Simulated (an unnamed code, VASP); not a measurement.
## SrHf in VASP and in the unnamed code

```
Sr Hf
1.0
     1.66122    0.95911    5.29131
    -1.66122    0.95911    5.29131
     0.00000   -1.91822    5.29131
Sr Hf
1 1
Direct
  0.00000 0.00000 0.00000
  0.50000 0.50000 0.50000
```

Alike in both runs: task relaxation of cell and atoms; functional PBE; k mesh 6 × 6 × 6; occupations gaussian, width 0.1 eV; no spin polarisation.

|  | VASP | unnamed code |
| --- | --- | --- |
| version | VASP 6.6.1 | unnamed code |
| potentials or method | VASP PAW PBE potentials, release 64 (Sr_sv, Hf_pv), cutoff 600 eV | scalar-relativistic, plane waves, PAW |
| valence electrons in the cell | 20 | 36 |

```tsv
	VASP	unnamed code	unnamed code less VASP
gap on the k mesh at the Fermi level, each at its own relaxed structure (eV)	none	none	-
relaxed volume (Å³/atom)	30.39	30.48	+0.084
relaxed length of the cell vector where the two differ most in proportion (Å)	6.333	6.327	-0.0060
```

A gap of «none» marks a metal or a gap that the smearing closes. VASP's potentials hold 20 valence electrons a cell and the unnamed code's 36, so a difference there can come from the potentials and not from the codes.

The k mesh is coarse, so the values compare programs but aren't converged. Neither program's run includes spin-orbit coupling. Noted on VASP's run: the volume moved by over 15 %.

Run times:

- unnamed code: 12 s of wall time on 1 thread of an Arm Neoverse V2, started by `dft run input.yaml --threads 1 --pin off --max-ram 2560MiB --backend cpu --events-out ev --progress --plain --runs-dir out`.

Each time is that of a single run on a host shared with other jobs, which can slow it. The unnamed code's time covers its whole relaxation, of 6 steps. The unnamed code was a development build. These times show the scale of the cost.
